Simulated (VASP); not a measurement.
Set up this calculation in VASP 6.6.1, as the native input.

```
Task                   : single point
Functional             : PBEsol
Potentials or basis    : VASP PAW PBE potentials, release 64 (Mg, S)
Cutoff                 : 600 eV
k mesh                 : 6 × 4 × 6
Occupations            : gaussian, width 0.02 eV
Spin                   : no spin polarisation
Dipole correction      : no
Further INCAR settings : ALGO = Normal; EDIFF = 1e-06; NBANDS = 16
```

The structure of MgS lies in POSCAR:

```
MgS
1.0
    3.9962471702      0.0000000000      0.0000000000
    0.0000000000      5.6515469315      0.0000000000
    0.0000000000      0.0000000000      3.9962471779
Mg S
2 2
Direct
    0.0000000000      0.0000000000      0.0000000000
    0.5000000000      0.5000000000      0.4999970000
    0.5000000000      0.2500000000      0.0000000000
    0.0000000000      0.7500000000      0.4999970000
```

The input as run:

INCAR

```
  PREC = Accurate
  ENCUT = 600
  EDIFF = 1E-6
  ISMEAR = 0
  SIGMA = 0.02
  LREAL = F
  LASPH = T
  NELM = 120
  ALGO = Normal
  ISIF = 2
  LWAVE = F
  LCHARG = F
  GGA = PS
  NBANDS = 16
  GGA_COMPAT = F
```

KPOINTS

```
regular mesh
0
Gamma
  6 4 6
```

Potentials or basis: VASP PAW PBE potentials, release 64 (Mg, S).

The run is started by

```bash
$ cat potpaw_PBE.64/Mg/POTCAR potpaw_PBE.64/S/POTCAR > POTCAR
$ mpirun -np 1 vasp_std > vasp.out
```

Results of the run:

```
Pressure               : -0.1 GPa
Band gap on the k mesh : 3.32 eV
```

Caveat: the PAW data sets were made with another functional, which shifts forces and pressure a little.

It took 40 s on 1 thread of Intel Xeon 8481C (shared host), peak memory 0.23 GiB.
